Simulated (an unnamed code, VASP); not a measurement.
# One calculation of InPN, two programs

INCAR

```
PREC     = Accurate       # precision mode
ENCUT    = 520            # plane-wave cutoff, eV
EDIFF    = 1E-6           # SCF threshold, eV
ISMEAR   = 0              # smearing method
SIGMA    = 0.05           # smearing width, eV
LREAL    = False          # projectors in reciprocal space
LASPH    = True           # aspherical terms in the spheres
NELM     = 120            # most SCF steps
ALGO     = Normal         # electronic algorithm
ISIF     = 2              # what is computed and relaxed
LWAVE    = False          # write WAVECAR
LCHARG   = True           # write CHGCAR
LDIPOL   = True         
IDIPOL   = 3            
DIPOL    = 0.5 0.5 0.353
GGA      = PE             # functional
IVDW     = 12             # dispersion correction
LELF     = True           # ELF
LVHAR    = True         
LVACPOTAV= True         
NBANDS   = 32             # bands
GGA_COMPAT= False        
NELMDL   = -8
```

KPOINTS

```
regular mesh
0
Gamma
  9 9 1
```

The input POSCAR:

```
InPN
1.0
    4.1676117152      0.0000000000      0.0000000000
   -2.0838058576      3.6092576185      0.0000000000
    0.0000000000      0.0000000000     22.7556022566
P In N
2 2 2
Direct
    0.0000000000      0.0000000000      0.1757808892
    0.3333333333      0.6666666667      0.3347508268
    0.3333333333      0.6666666667      0.2131655372
    0.6666666667      0.3333333333      0.3627942765
    1.3333333333      0.5555555556      0.4902354212
    1.3333333333      0.5555555556      0.5385751657
```

Input for the unnamed code:

```yaml
crystal:
  lattice:
    - [4.1676117152, 0.0, 0.0]
    - [-2.0838058576, 3.6092576185, 0.0]
    - [0.0, 0.0, 22.7556022566]
  atoms:
    - { symbol: P, position: [0.0, 0.0, 0.1757808892] }
    - { symbol: In, position: [0.3333333333, 0.6666666667, 0.2131655372] }
    - { symbol: P, position: [0.3333333333, 0.6666666667, 0.3347508268] }
    - { symbol: In, position: [0.6666666667, 0.3333333333, 0.3627942765] }
    - { symbol: "N", position: [1.3333333333, 0.5555555556, 0.4902354212] }
    - { symbol: "N", position: [1.3333333333, 0.5555555556, 0.5385751657] }
basis:
  ecutwfc: 420
kpoints:
  mp_grid: { grid: [9, 9, 1] }
hamiltonian:
  xc: pbe
  pseudopotentials: { kind: paw, paw: { folder: soft_1 } }
  dispersion: d3bj
scf:
  occupations: { method: gaussian, width: 0.05 }
output:
  forces: true
  eigenvalues: true
  write_density: true
  write_potential: true
  elf: true
  volumetric_format: npy
efield:
  axis: 3
  dipole_correction: true
  ramp_width: 0.04
```

Alike in both runs: task single point; functional PBE; dispersion D3(BJ); k mesh 9 × 9 × 1; occupations gaussian, width 0.05 eV; no spin polarisation.

|  | VASP | unnamed code |
| --- | --- | --- |
| version | VASP 6.6.1 | unnamed code |
| potentials or method | VASP PAW PBE potentials, release 64 (P, In_d, N) | scalar-relativistic, plane waves, PAW |
| plane-wave cutoff (eV) | 520 | 420 |
| valence electrons in the cell | 46 | 46 |

The unnamed code gave:

```
gap on the k mesh at the Fermi level (eV)  : none
rms of the force components (eV/Å)         : 0.270
work function, face that differs most (eV) : 3.44
```

Question: What did VASP give for the same quantities?

Answer: gap on the k mesh at the Fermi level (eV): none; rms of the force components (eV/Å): 0.825; work function, face that differs most (eV): 3.45.

A gap of «none» marks a metal or a gap that the smearing closes. One of these differences is far larger than is usual between the two programs; its cause wasn't traced. The unnamed code's warnings: xc potential rough in thin density.

Noted on VASP's run: the standard files for N, O and F lose accuracy on very short bonds.

Cost of the runs:

|  | unnamed code | VASP |
| --- | --- | --- |
| wall time | 77 s | not given |
| run on | 1 thread | 1 core |
| processor | Arm Neoverse V2 | virtual AMD Turin |
| launch command | `dft run input.yaml --threads 1 --pin off --max-ram 3072MiB --backend cpu --events-out ev --progress --plain --runs-dir out` | `mpirun -np 1 vasp_std > vasp.out` |

Each time is that of a single run on a shared host, so it is rough. A time includes anything else that the run computed. The unnamed code was a development build. These times show the scale of the cost.
